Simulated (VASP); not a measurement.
Cd, 2 atoms in the cell. It takes space group P6_3/mmc (No. 194, hexagonal). Conventional cell: a = 3.075 Å, b = 3.075 Å, c = 5.038 Å, α = 90.00°, β = 90.00°, γ = 120.00°. Cd (site symmetry -6m2) has 12 Cd at 3.07 to 3.08 Å within 4.0 Å. 

| Quantity | Value |
| --- | --- |
| Program | VASP 6.6.1 |
| Task | single point |
| Functional | PBEsol |
| Potentials or basis | VASP PAW PBE potentials, release 64 (Cd) |
| Cutoff | 500 eV |
| k mesh | 8 × 8 × 5 |
| Occupations | fermi-dirac, width 0.05 eV |
| Spin | no spin polarisation |
| Dipole correction | no |
| Further INCAR settings | ALGO = Normal; EDIFF = 1e-06; NBANDS = 19 |

Potentials or basis: VASP PAW PBE potentials, release 64 (Cd).

Command:

```sh
$ cat potpaw_PBE.64/Cd/POTCAR > POTCAR
$ mpirun -np 1 vasp_std > vasp.out
```

Hardware: 1 thread of Intel Xeon 8259CL, on a shared host.

Task: Estimate the wall time of this run.

Result: Wall time 25 s on 1 thread of Intel Xeon 8259CL, on a shared host, peak memory 0.16 GiB. Counts: scf iterations 11, k points 30.
